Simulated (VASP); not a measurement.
# CoSi2 in VASP: single point with PBE

Aim: the single point of CoSi2 with PBE.

All numbers are computed with VASP 6.6.1; they aren't measurements. Logs are shortened: lines on timing, memory, paths and dates and some standing lists are left out, and cuts for length are marked.

### Step 1. The cell of the first run

The cell holds a slab with vacuum, 6 atoms: a = 3.897 Å, b = 3.897 Å, c = 26.144 Å, α = 90.00°, β = 90.00°, γ = 120.00°.

### Step 2. Single point, PBE

The input, INCAR:

```
SYSTEM = CoSi2
PREC = Accurate
ENCUT = 520
EDIFF = 1E-6
ISMEAR = 1
SIGMA = 0.1
LREAL = .False.
LASPH = .True.
NELM = 120
ALGO = Normal
ISIF = 2
LWAVE = .False.
LCHARG = .False.
LDIPOL = .True.
IDIPOL = 3
DIPOL = 0.5 0.5 0.713
GGA = PE
NBANDS = 26
GGA_COMPAT = .False.
NELMDL = -8
```

The input, KPOINTS:

```
regular mesh
0
Gamma
  12 12 1
  0 0 0
```

The input, POSCAR:

```
CoSi2
1.0
    3.8968854994      0.0000000000      0.0000000000
   -1.9484427497      3.3748018381      0.0000000000
    0.0000000000      0.0000000000     26.1442494220
Si Co
4 2
Direct
    0.6666666667      0.3333333333      0.6317447447
    0.0000000000      1.0000000000      0.6824185726
    0.3333333333      0.6666666667      0.7428455535
    0.6666666667      0.3333333333      0.7932540008
    0.3333333333      0.6666666667      0.6546054854
    0.0000000000      1.0000000000      0.7705647778
```

Potentials or basis: VASP PAW PBE potentials, release 64 (Si, Co).

Launch:

```sh
$ cat potpaw_PBE.64/Si/POTCAR potpaw_PBE.64/Co/POTCAR > POTCAR
$ mpirun -np 1 vasp_std > vasp.out
```

OUTCAR:

```text
SYSTEM = CoSi2
   PREC = Accurate
   ENCUT = 520
   EDIFF = 1E-6
   ISMEAR = 1
   LREAL = .False.
   LASPH = .True.
   NELM = 120
   ISIF = 2
   GGA = PE
   NELMDL = -8

 ion  position               nearest neighbor table
   1  0.667  0.333  0.632-   5 2.33   5 2.33   5 2.33   2 2.61   2 2.61   2 2.61
   2  0.000  0.000  0.682-   6 2.30   5 2.36   5 2.36   5 2.36   1 2.61   1 2.61   1 2.61   3 2.75
                             3 2.75   3 2.75
   3  0.333  0.667  0.743-   5 2.31   6 2.36   6 2.36   6 2.36   4 2.61   4 2.61   4 2.61   2 2.75
                             2 2.75   2 2.75
   4  0.667  0.333  0.793-   6 2.33   6 2.33   6 2.33   3 2.61   3 2.61   3 2.61
   5  0.333  0.667  0.655-   3 2.31   1 2.33   1 2.33   1 2.33   2 2.36   2 2.36   2 2.36
   6  0.000  0.000  0.771-   2 2.30   4 2.33   4 2.33   4 2.33   3 2.36   3 2.36   3 2.36

  LATTYP: Found a hexagonal cell.
 ALAT       =     3.8968854994
 C/A-ratio  =     6.7090114467

  Lattice vectors:

 A1 = (   3.8968854994,   0.0000000000,   0.0000000000)
 A2 = (  -1.9484427497,   3.3748018381,   0.0000000000)
 A3 = (   0.0000000000,   0.0000000000,  26.1442494220)

Analysis of symmetry for initial positions (statically):
=====================================================================
 Subroutine PRICEL returns:
 Original cell was already a primitive cell.

 Routine SETGRP: Setting up the symmetry group for a
 hexagonal supercell.

 Subroutine GETGRP returns: Found  6 space group operations
 (whereof  6 operations were pure point group operations)
 out of a pool of 24 trial point group operations.

The static configuration has the point symmetry C_3v.

Analysis of symmetry for dynamics (positions and initial velocities):
=====================================================================
 Subroutine PRICEL returns:
 Original cell was already a primitive cell.

 Routine SETGRP: Setting up the symmetry group for a
 hexagonal supercell.

 Subroutine GETGRP returns: Found  6 space group operations
 (whereof  6 operations were pure point group operations)
 out of a pool of 24 trial point group operations.

The dynamic configuration has the point symmetry C_3v.

 Subroutine INISYM returns: Found  6 space group operations
 (whereof  6 operations are pure point group operations),
 and found     1 'primitive' translations

----------------------------------------------------------------------------------------

                                     Primitive cell

  volume of cell :     343.8287

  direct lattice vectors                    reciprocal lattice vectors
     3.896885499  0.000000000  0.000000000     0.256615187  0.148156847  0.000000000
    -1.948442750  3.374801838  0.000000000     0.000000000  0.296313694  0.000000000
     0.000000000  0.000000000 26.144249422     0.000000000  0.000000000  0.038249329

  length of vectors
     3.896885499  3.896885499 26.144249422     0.296313694  0.296313694  0.038249329

  position of ions in fractional coordinates (direct lattice)
     0.666666667  0.333333333  0.631744745
     0.000000000  0.000000000  0.682418573
     0.333333333  0.666666667  0.742845553
     0.666666667  0.333333333  0.793254001
     0.333333333  0.666666667  0.654605485
     0.000000000  0.000000000  0.770564778

  ion indices of the primitive-cell ions
   primitive index   ion index
                 1           1
                 2           2
                 3           3
                 4           4
                 5           5
                 6           6

----------------------------------------------------------------------------------------

 KPOINTS: regular mesh

Automatic generation of k-mesh.
 Grid dimensions read from file:
 generate k-points for:   12   12    1

 Generating k-lattice:

  Cartesian coordinates                     Fractional coordinates (reciprocal lattice)
     0.021384599  0.012346404  0.000000000     0.083333333  0.000000000  0.000000000
     0.000000000  0.024692808  0.000000000     0.000000000  0.083333333  0.000000000
     0.000000000  0.000000000  0.038249329     0.000000000  0.000000000  1.000000000

  Length of vectors
     0.024692808  0.024692808  0.038249329

  Shift w.r.t. Gamma in fractional coordinates (k-lattice)
     0.000000000  0.000000000  0.000000000

 Subroutine IBZKPT returns following result:
 ===========================================

 Found     19 irreducible k-points:

 Following reciprocal coordinates:
            Coordinates               Weight
  0.000000  0.000000  0.000000      1.000000
  0.083333 -0.000000  0.000000      6.000000
  0.166667  0.000000  0.000000      6.000000
  0.250000  0.000000  0.000000      6.000000
  0.333333  0.000000  0.000000      6.000000
  0.416667  0.000000  0.000000      6.000000
[... 11 lines left out ...]
  0.333333  0.250000  0.000000     12.000000
  0.333333  0.333333  0.000000      2.000000
   k-points           NKPTS =     19   k-points in BZ     NKDIM =     19   number of bands    NBANDS=     26
   number of dos      NEDOS =    301   number of ions     NIONS =      6
   total plane-waves  NPLWV = 176400
   dimension x,y,z NGX =    30 NGY =   30 NGZ =  196
   dimension x,y,z NGXF=    60 NGYF=   60 NGZF=  392
   ions per type =               4   2
   NGX,Y,Z   is equivalent  to a cutoff of  12.80, 12.80, 12.46 a.u.
   NGXF,Y,Z  is equivalent  to a cutoff of  25.60, 25.60, 24.93 a.u.
 SYSTEM =  CoSi2
   PREC   = accura    normal or accurate (medium, high low for compatibility)
   ISTART =      0    job   : 0-new  1-cont  2-samecut
   ICHARG =      2    charge: 1-file 2-atom 10-const
   ISPIN  =      1    spin polarized calculation?
   LNONCOLLINEAR =      F non collinear calculations
   LSORBIT =      F    spin-orbit coupling
   LASPH  =      T    aspherical Exc in radial PAW
   ENCUT  =  520.0 eV  38.22 Ry    6.18 a.u.   7.25  7.25 48.61*2*pi/ulx,y,z
   NELM   =    120;   NELMIN=  2; NELMDL= -8     # of ELM steps
   EDIFF  = 0.1E-05   stopping-criterion for ELM
   LREAL  =      F    real-space projection
   EDIFFG = 0.1E-04   stopping-criterion for IOM
   NSW    =      0    number of steps for IOM
   IBRION =     -1    ionic relax: 0-MD 1-quasi-New 2-CG
   NFREE  =      0    steps in history (QN), initial steepest desc. (CG)
   ISIF   =      2    stress and relaxation
   ISYM   =      2    0-nonsym 1-usesym 2-fastsym
   POTIM  = 0.5000    time-step for ionic-motion
   TEBEG  =    0.0;   TEEND  =   0.0 temperature during run
   PSTRESS=    0.0 pullay stress
   NELECT =      34.0000    total number of electrons
   NUPDOWN=      -1.0000    fix difference up-down
   EMIN   =  10.00;   EMAX   =-10.00  energy-range for DOS
   EFERMI =   0.00;   METHOD = LEGACY
   ISMEAR =     1;   SIGMA  =   0.10  broadening in eV -4-tet -1-fermi 0-gaus
   EFERMI_NEDOS =   21; number of points for ismear=-14 and -15
   IALGO  =     38    algorithm
   IMIX   =      4    mixing-type and parameters
     AMIX     =   0.40;   BMIX     =  1.00
     AMIX_MAG =   1.60;   BMIX_MAG =  1.00
  volume/ion in A,a.u.               =      57.30       386.71
  Fermi-wavevector in a.u.,A,eV,Ry     =   0.757043  1.430603  7.797687  0.573114
  Thomas-Fermi vector in A             =   1.855300
   LORBIT       =      0    0 simple, 1 ext, 2 COOP (PROOUT), +10 PAW based schemes
   GGA     = PE    functional components
   LHFCALC =     F    Hartree Fock is set to
   AEXX    =    0.0000 exact exchange contribution
   IVDW    =     0    specifies the selected vdW correction
   LEPSILON=     F    determine dielectric tensor
   LRPA    =     F    only Hartree local field effects (RPA)
 non-spin polarized calculation
 Methfessel and Paxton  Order N= 1 SIGMA  =   0.10
  energy-cutoff  :      520.00
  volume of cell :      343.83
 maximum number of plane-waves:      9295
 NGX is ok and might be reduce to    30
   NGX = 15   NGY = 15   NGZ = 97

 dipolmoment           0.000000      0.000000     -0.000565 electrons x Angstroem

 number of electron      33.9999997 magnetization

 dipolmoment           0.000000      0.000000      0.000069 electrons x Angstroem

 Free energy of the ion-electron system (eV)
  ---------------------------------------------------
  ext. energy  EPLUGINS =         0.00000000
  ---------------------------------------------------
  free energy    TOTEN  =       -36.23267481 eV

  energy without entropy =      -36.22977568  energy(sigma->0) =      -36.23170844

 E-fermi :  -1.7280     XC(G=0):  -3.3800

 val. band max:       -1.7532246198   @ k =   0.1667   0.0833   0.0000
 cond. band min:      -1.7060451438   @ k =   0.4167   0.0833   0.0000
 fundamental gap:      0.0471794760
 Fermi energy:        -1.7279503474

 k-point     1 :       0.0000    0.0000    0.0000
  band No.  band energies     occupation
      1     -13.9534      2.00000
      2     -12.0075      2.00000
      3      -8.2421      2.00000
      4      -5.4574      2.00000
      5      -5.4574      2.00000
      6      -5.2560      2.00000
[... 18 lines left out ...]
     25       1.7305      0.00000
     26       2.6563      0.00000

 k-point     2 :       0.0833   -0.0000    0.0000
  band No.  band energies     occupation
      1     -13.8656      2.00000
      2     -11.9212      2.00000
      3      -8.2080      2.00000
      4      -5.8395      2.00000
      5      -5.4717      2.00000
      6      -5.3841      2.00000
[... 18 lines left out ...]
     25       2.6320      0.00000
     26       2.9973      0.00000

 k-point     3 :       0.1667    0.0000    0.0000
  band No.  band energies     occupation
      1     -13.6038      2.00000
      2     -11.6653      2.00000
      3      -8.1375      2.00000
      4      -6.5509      2.00000
      5      -5.7367      2.00000
      6      -5.4791      2.00000
[... 427 lines left out ...]
 k-point    18 :       0.3333    0.2500    0.0000
  band No.  band energies     occupation
      1     -10.9274      2.00000
      2     -10.0798      2.00000
      3      -9.3533      2.00000
      4      -9.0881      2.00000
      5      -7.0129      2.00000
      6      -6.1402      2.00000
[... 18 lines left out ...]
     25       3.8919      0.00000
     26       4.7103      0.00000

 k-point    19 :       0.3333    0.3333    0.0000
  band No.  band energies     occupation
      1     -10.2576      2.00000
      2     -10.2507      2.00000
      3      -9.8172      2.00000
      4      -9.0131      2.00000
      5      -6.7851      2.00000
      6      -6.7784      2.00000
[... 18 lines left out ...]
     25       4.1585      0.00000
     26       4.8265      0.00000

------------------------ aborting loop because EDIFF is reached ----------------------------------------

 vacuum level on the upper side and lower side of the slab       (xc-potential included)        -0.053        -0.052

  FORCE on cell =-STRESS in cart. coord.  units (eV):
  Direction    XX          YY          ZZ          XY          YZ          ZX
  --------------------------------------------------------------------------------------
  -------------------------------------------------------------------------------------
  Total       -4.8242297     -4.8242297     -0.0719145      0.0000000      0.0000000     -0.0000000
  in kB      -22.4800079    -22.4800079     -0.3351081      0.0000000      0.0000000     -0.0000000
  external PRESSURE =     -15.0983747 kB  Pullay stress =       0.0000000 kB

 VOLUME and BASIS-vectors are now :
 -----------------------------------------------------------------------------
  energy-cutoff  :      520.00
  volume of cell :      343.83
      direct lattice vectors                 reciprocal lattice vectors
     3.896885499  0.000000000  0.000000000     0.256615187  0.148156847  0.000000000
    -1.948442750  3.374801838  0.000000000     0.000000000  0.296313694  0.000000000
     0.000000000  0.000000000 26.144249422     0.000000000  0.000000000  0.038249329

 POSITION                                       TOTAL-FORCE (eV/Angst)
 -----------------------------------------------------------------------------------
      1.94844      1.12493     16.51649        -0.000000      0.000000      0.037085
      0.00000      0.00000     17.84132        -0.000000     -0.000000     -0.043188
     -0.00000      2.24987     19.42114         0.000000     -0.000000      0.008522
      1.94844      1.12493     20.73903         0.000000     -0.000000     -0.006794
     -0.00000      2.24987     17.11417        -0.000000     -0.000000      0.005223
      0.00000      0.00000     20.14584         0.000000     -0.000000     -0.000848
 -----------------------------------------------------------------------------------
    total drift:                                0.000000     -0.000000     -0.000001

  FREE ENERGIE OF THE ION-ELECTRON SYSTEM (eV)
  ---------------------------------------------------
  free  energy   TOTEN  =       -36.2326748121 eV

  energy  without entropy=      -36.2297756817  energy(sigma->0) =      -36.23170844

 vacuum level on the upper side and lower side of the slab         3.339         3.338
```

Run time: 8.3 min. Hardware: 1 thread of Intel Xeon 8481C, shared host; peak memory 0.49 GiB.

What came out:

| Item | Value |
| --- | --- |
| Free energy | -36.2327 eV |
| Largest force | 0.043 eV/Å |
| Band gap on the k mesh | zero (bands 17 and 18 overlap by 2.07 eV) |

Forces on the atoms (eV/Å):
```
Si   0.000  0.000  0.037
Si   0.000  0.000 -0.043
Si   0.000  0.000  0.009
Si   0.000  0.000 -0.007
Co   0.000  0.000  0.005
Co   0.000  0.000 -0.001
```

The gap in the log of VASP goes by the Fermi energy; the results here count the filled bands.